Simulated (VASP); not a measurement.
# SiO2 in VASP: a series of runs

SiO2 is run at these levels: PBE+D3(BJ); tasks: relaxation of the atoms.

All numbers are computed with VASP 6.6.1; they aren't measurements. Logs are shortened: lines on timing, memory, paths and dates and some standing lists are left out, and cuts for length are marked.

**1. The cell of the first run**

The cell holds a slab with vacuum, 6 atoms: a = 2.689 Å, b = 2.689 Å, c = 39.941 Å, α = 90.00°, β = 90.00°, γ = 120.00°.

**2. Relaxation of the atoms, PBE+D3(BJ)**

The input, INCAR:

```
SYSTEM = SiO2
  ALGO = Normal
  DIPOL = 0.5 0.5 0.500
  EDIFF = 1E-7
  EDIFFG = -0.01
  ENCUT = 520
  GGA = PE
  GGA_COMPAT = .FALSE.
  IBRION = 2
  IDIPOL = 3
  ISIF = 2
  ISMEAR = 0
  IVDW = 12
  LASPH = .TRUE.
  LCHARG = .FALSE.
  LDIPOL = .TRUE.
  LREAL = .FALSE.
  LWAVE = .FALSE.
  NELM = 120
  NELMDL = -8
  NELMIN = 4
  NSW = 70
  PREC = Accurate
  SIGMA = 0.02
```

The input, KPOINTS:

```
k-points
0
G
  12 12 1
  0 0 0
```

The input, POSCAR:

```
SiO2
1.0
    2.6885339057      0.0000000000      0.0000000000
   -1.3442669528      2.3283386613      0.0000000000
    0.0000000000      0.0000000000     39.9409046016
Si O
2 4
Selective dynamics
Direct
    0.0000000000      0.0000000000      0.4357146990  F F T
    0.6666666667      0.3333333333      0.5642853010  F F T
    0.3333333333      0.6666666667      0.4586889677  T T T
    0.6666666667      0.3333333333      0.4127404303  T T T
    0.0000000000      0.0000000000      0.5872595697  T T T
    0.3333333333      0.6666666667      0.5413110323  T T T
```

Potentials or basis: VASP PAW PBE potentials, release 64 (Si, O).

Launch:

```sh
$ cat potpaw_PBE.64/Si/POTCAR potpaw_PBE.64/O/POTCAR > POTCAR
$ mpirun -np 1 vasp_std > vasp.out
```

OUTCAR:

```text
SYSTEM = SiO2
   EDIFF = 1E-7
   EDIFFG = -0.01
   ENCUT = 520
   GGA = PE
   IBRION = 2
   ISIF = 2
   ISMEAR = 0
   IVDW = 12
   LASPH = .TRUE.
   LREAL = .FALSE.
   NELM = 120
   NELMDL = -8
   NELMIN = 4
   NSW = 70
   PREC = Accurate
 IVDW          = 12

 ion  position               nearest neighbor table
   1  0.000  0.000  0.436-   3 1.80   4 1.80   3 1.80   4 1.80   3 1.80   4 1.80
   2  0.667  0.333  0.564-   5 1.80   6 1.80   6 1.80   5 1.80   5 1.80   6 1.80
   3  0.333  0.667  0.459-   1 1.80   1 1.80   1 1.80
   4  0.667  0.333  0.413-   1 1.80   1 1.80   1 1.80
   5  0.000  0.000  0.587-   2 1.80   2 1.80   2 1.80
   6  0.333  0.667  0.541-   2 1.80   2 1.80   2 1.80

  LATTYP: Found a hexagonal cell.
 ALAT       =     2.6885339057
 C/A-ratio  =    14.8560167000

  Lattice vectors:

 A1 = (   2.6885339057,   0.0000000000,   0.0000000000)
 A2 = (  -1.3442669528,   2.3283386613,   0.0000000000)
 A3 = (   0.0000000000,   0.0000000000,  39.9409046016)

Analysis of symmetry for initial positions (statically):
=====================================================================
 Subroutine PRICEL returns:
 Original cell was already a primitive cell.

 Routine SETGRP: Setting up the symmetry group for a
 hexagonal supercell.

 Subroutine GETGRP returns: Found 12 space group operations
 (whereof  6 operations were pure point group operations)
 out of a pool of 24 trial point group operations.

The static configuration has the point symmetry C_3v.
 The point group associated with its full space group is D_3d.

Analysis of symmetry for dynamics (positions and initial velocities):
=====================================================================
 Subroutine PRICEL returns:
 Original cell was already a primitive cell.

 Routine SETGRP: Setting up the symmetry group for a
 hexagonal supercell.

 Subroutine GETGRP returns: Found 12 space group operations
 (whereof  6 operations were pure point group operations)
 out of a pool of 24 trial point group operations.

The dynamic configuration has the point symmetry C_3v.
 The point group associated with its full space group is D_3d.

Analysis of constrained symmetry for selective dynamics:
=====================================================================
 Subroutine PRICEL returns:
 Original cell was already a primitive cell.

[... 122 lines left out ...]
   NUPDOWN=      -1.0000    fix difference up-down
   EMIN   =  10.00;   EMAX   =-10.00  energy-range for DOS
   EFERMI =   0.00;   METHOD = LEGACY
   ISMEAR =     0;   SIGMA  =   0.02  broadening in eV -4-tet -1-fermi 0-gaus
   EFERMI_NEDOS =   21; number of points for ismear=-14 and -15
   IALGO  =     38    algorithm
   IMIX   =      4    mixing-type and parameters
     AMIX     =   0.40;   BMIX     =  1.00
     AMIX_MAG =   1.60;   BMIX_MAG =  1.00
  volume/ion in A,a.u.               =      41.67       281.21
  Fermi-wavevector in a.u.,A,eV,Ry     =   0.825021  1.559064  9.260935  0.680660
  Thomas-Fermi vector in A             =   1.936807
   LORBIT       =      0    0 simple, 1 ext, 2 COOP (PROOUT), +10 PAW based schemes
   GGA     = PE    functional components
   LHFCALC =     F    Hartree Fock is set to
   AEXX    =    0.0000 exact exchange contribution
   IVDW    =    12    specifies the selected vdW correction
   LEPSILON=     F    determine dielectric tensor
   LRPA    =     F    only Hartree local field effects (RPA)
 conjugate gradient relaxation of ions
 non-spin polarized calculation
 Gauss-broadening in eV      SIGMA  =   0.02
  energy-cutoff  :      520.00
  volume of cell :      250.02
 maximum number of plane-waves:      6831
 NGX is ok and might be reduce to    20
   NGX =  9   NGY =  9   NGZ =149

--------------------------------------- Ionic step        1  -------------------------------------------

 number of electron      32.0000002 magnetization

 Free energy of the ion-electron system (eV)
  ---------------------------------------------------
  ext. energy  EPLUGINS =         0.00000000
  ---------------------------------------------------
  free energy    TOTEN  =       -45.51509109 eV

  energy without entropy =      -45.51509109  energy(sigma->0) =      -45.51509109

------------------------ aborting loop because EDIFF is reached ----------------------------------------

 Edisp (eV)   -0.88084

 E8    (eV) :    -0.3088
[... 117 lines left out ...]
  FREE ENERGIE OF THE ION-ELECTRON SYSTEM (eV)
  ---------------------------------------------------
  free  energy   TOTEN  =       -46.3959654648 eV

  energy  without entropy=      -46.3959654648  energy(sigma->0) =      -46.39596546

[... ionic steps 4 to 15 ...]

--------------------------------------- Ionic step       16  -------------------------------------------

 number of electron      31.9999997 magnetization

------------------------ aborting loop because EDIFF is reached ----------------------------------------
[... 83 lines left out ...]
--------------------------------------- Ionic step       18  -------------------------------------------

 number of electron      31.9999998 magnetization

 dipolmoment           0.000000      0.000000      0.000002 electrons x Angstroem

 Free energy of the ion-electron system (eV)
  ---------------------------------------------------
  ext. energy  EPLUGINS =         0.00000000
  ---------------------------------------------------
  free energy    TOTEN  =       -45.50179916 eV

  energy without entropy =      -45.50179916  energy(sigma->0) =      -45.50179916

 E-fermi :  -5.8357     XC(G=0):  -2.7256

 val. band max:       -5.9271224887   @ k =   0.1667   0.0833   0.0000
 cond. band min:       0.4995215874   @ k =   0.0000   0.0000   0.0000
 fundamental gap:      6.4266440761
 Fermi energy:        -5.8356972166

 k-point     1 :       0.0000    0.0000    0.0000
  band No.  band energies     occupation
      1     -27.1546      2.00000
      2     -27.1394      2.00000
      3     -23.3993      2.00000
      4     -23.3587      2.00000
      5     -10.7288      2.00000
      6     -10.4123      2.00000
[... 426 lines left out ...]
     19       7.7420      0.00000
     20       7.7420      0.00000

------------------------ aborting loop because EDIFF is reached ----------------------------------------

 vacuum level on the upper side and lower side of the slab       (xc-potential included)        -0.015        -0.015

 Edisp (eV)   -0.89863

 E8    (eV) :    -0.3148

  FORCE on cell =-STRESS in cart. coord.  units (eV):
  Direction    XX          YY          ZZ          XY          YZ          ZX
  --------------------------------------------------------------------------------------
  -------------------------------------------------------------------------------------
  Total       0.16422     0.16422    -0.11356     0.00000     0.00000     0.00000
  in kB       1.05233     1.05233    -0.72772     0.00000     0.00000     0.00000
  external pressure =        0.46 kB  Pullay stress =        0.00 kB
[... 21 lines left out ...]
  FREE ENERGIE OF THE ION-ELECTRON SYSTEM (eV)
  ---------------------------------------------------
  free  energy   TOTEN  =       -46.4004250964 eV

  energy  without entropy=      -46.4004250964  energy(sigma->0) =      -46.40042510

 reached required accuracy - stopping structural energy minimisation

 vacuum level on the upper side and lower side of the slab         2.927         2.927
```

CONTCAR:

```text
SiO2
   1.00000000000000
     2.6885339056999999    0.0000000000000000    0.0000000000000000
    -1.3442669528000000    2.3283386613000001    0.0000000000000000
     0.0000000000000000    0.0000000000000000   39.9409046016000033
  Si              O
     2     4
Selective dynamics
Direct
     0.0000000000000000    0.0000000000000000    0.4381587895871233   F   F   T
     0.6666666667000030    0.3333333332999970    0.5618412104128766   F   F   T
     0.3333333332999970    0.6666666667000030    0.4611096182127021   T   T   T
     0.6666666667000030    0.3333333332999970    0.4151773278071176   T   T   T
     0.0000000000000000    0.0000000000000000    0.5848226721928824   T   T   T
     0.3333333332999970    0.6666666667000030    0.5388903817872980   T   T   T

  0.00000000E+00  0.00000000E+00  0.00000000E+00
  0.00000000E+00  0.00000000E+00  0.00000000E+00
  0.00000000E+00  0.00000000E+00  0.00000000E+00
  0.00000000E+00  0.00000000E+00  0.00000000E+00
  0.00000000E+00  0.00000000E+00  0.00000000E+00
  0.00000000E+00  0.00000000E+00  0.00000000E+00
```

Wall time 47 min (1 thread of Intel Xeon 8259CL, shared host); peak memory 0.4 GiB.

Results:

```yaml
Free_energy: -46.4004 eV
Energy_gained_by_relaxing: 0.7 meV/atom
Ionic_steps: 18
Band_gap_on_the_k_mesh: 6.43 eV (least direct gap 6.91 eV)
Dispersion_energy_per_atom: -0.150 eV
```

The path:
```tsv
step	energy change (eV)	largest force on free atoms (eV/Å)	pressure (GPa)
1	0.0000	0.0340	0.02
2	0.0000	0.0426	0.00
3	0.0000	0.0251	0.01
4	-0.0001	0.0259	-0.01
5	-0.0002	0.0444	-0.05
6	-0.0002	0.0438	-0.05
7	-0.0003	0.0440	-0.05
8	-0.0004	0.0437	-0.05
9	-0.0007	0.0433	-0.05
10	-0.0013	0.0430	-0.04
11	-0.0024	0.0423	-0.04
12	-0.0039	0.0561	-0.04
13	-0.0029	0.1012	-0.01
14	-0.0043	0.0686	-0.03
15	0.0030	0.4422	0.37
16	-0.0045	0.0317	0.02
17	-0.0025	0.2316	0.21
18	-0.0045	0.0030	0.05
```

Final structure:
```
CELL_PARAMETERS angstrom
2.68853 0.00000 0.00000
-1.34427 2.32834 0.00000
0.00000 0.00000 39.94090
ATOMIC_POSITIONS crystal
Si 0.00000 0.00000 0.43816
Si 0.66667 0.33333 0.56184
O 0.33333 0.66667 0.46111
O 0.66667 0.33333 0.41518
O 0.00000 0.00000 0.58482
O 0.33333 0.66667 0.53889
```

Levels at points of the mesh, in eV from the valence-band top:
| k point | band 12 | band 13 | band 14 | band 15 | band 16 | band 17 | band 18 | band 19 | band 20 |
| --- | --- | --- | --- | --- | --- | --- | --- | --- | --- |
| (0.00, 0.00, 0.00) | -1.01 | -1.00 | -1.00 | -0.95 | -0.49 | 6.43 | 6.82 | 8.32 | 8.41 |
| (0.50, 0.00, 0.00) | -1.70 | -1.44 | -1.42 | -1.04 | -0.83 | 7.95 | 7.97 | 10.22 | 10.45 |

**3. Relaxation of the atoms, PBE+D3(BJ)**

The input, INCAR:

```
SYSTEM = SiO2
  ALGO = Normal
  DIPOL = 0.5 0.5 0.500
  EDIFF = 1E-7
  EDIFFG = -0.01
  ENCUT = 520
  GGA = PE
  GGA_COMPAT = .False.
  IBRION = 2
  IDIPOL = 3
  ISIF = 2
  ISMEAR = 0
  IVDW = 12
  LASPH = .True.
  LCHARG = .False.
  LDIPOL = .True.
  LREAL = .False.
  LWAVE = .False.
  NELM = 120
  NELMDL = -8
  NELMIN = 4
  NSW = 70
  PREC = Accurate
  SIGMA = 0.02
```

The input, KPOINTS:

```
k-points
0
Gamma
  12 12 1
  0 0 0
```

The input, POSCAR:

```
SiO2
1.0
    2.6885339057      0.0000000000      0.0000000000
   -1.3442669528      2.3283386613      0.0000000000
    0.0000000000      0.0000000000     39.9409046016
Si O
2 4
Selective dynamics
Direct
    0.0000000000      0.0000000000      0.4357146990  F F T
    0.0000000000      0.0000000000      0.5642853010  F F T
    0.3333333333      0.6666666667      0.4586889677  T T T
    0.6666666667      0.3333333333      0.4127404303  T T T
    0.3333333333      0.6666666667      0.5872595697  T T T
    0.6666666667      0.3333333333      0.5413110323  T T T
```

Potentials or basis: VASP PAW PBE potentials, release 64 (Si, O).

Launch:

```sh
$ cat potpaw_PBE.64/Si/POTCAR potpaw_PBE.64/O/POTCAR > POTCAR
$ mpirun -np 1 vasp_std > vasp.out
```

Run time: 39 min. Hardware: 1 thread of Intel Xeon 8259CL, shared host; peak memory 0.4 GiB.

Results (log left out):

```yaml
Free_energy: -46.4249 eV
Energy_gained_by_relaxing: 3.7 meV/atom
Ionic_steps: 21
Band_gap_on_the_k_mesh: 6.41 eV (least direct gap 6.81 eV)
Dispersion_energy_per_atom: -0.156 eV
```

Step by step:
```tsv
step	energy change (eV)	largest force on free atoms (eV/Å)	pressure (GPa)
1	0.0000	0.0432	0.01
2	-0.0001	0.0546	-0.03
3	-0.0001	0.0436	-0.02
4	-0.0002	0.0476	-0.04
5	-0.0004	0.0592	-0.08
6	-0.0004	0.0651	-0.10
7	-0.0005	0.0637	-0.10
8	-0.0008	0.0626	-0.10
9	-0.0013	0.0593	-0.09
10	-0.0023	0.0530	-0.08
11	-0.0044	0.0526	-0.07
12	-0.0083	0.0621	-0.04
13	-0.0153	0.0799	0.03
14	-0.0213	0.1504	0.20
15	-0.0218	0.0623	0.16
16	-0.0218	0.0595	0.15
17	-0.0220	0.0431	0.12
18	-0.0221	0.0290	0.08
19	-0.0221	0.0316	0.08
20	-0.0221	0.0104	0.06
21	-0.0221	0.0082	0.07
```

Final structure:
```
Si O
1.0
     2.68853    0.00000    0.00000
    -1.34427    2.32834    0.00000
     0.00000    0.00000   39.94090
Si O
2 4
Direct
  0.00000 0.00000 0.44240
  0.00000 0.00000 0.55760
  0.33333 0.66667 0.46534
  0.66667 0.33333 0.41942
  0.33333 0.66667 0.58058
  0.66667 0.33333 0.53466
```

Levels at points of the mesh, in eV from the valence-band top:
| k point | band 14 | band 15 | band 16 | band 17 | band 18 | band 19 |
| --- | --- | --- | --- | --- | --- | --- |
| (0.00, 0.00, 0.00) | -1.03 | -1.03 | -0.40 | 6.41 | 6.85 | 8.32 |
| (0.50, 0.00, 0.00) | -1.45 | -0.99 | -0.98 | 7.91 | 7.96 | 10.19 |
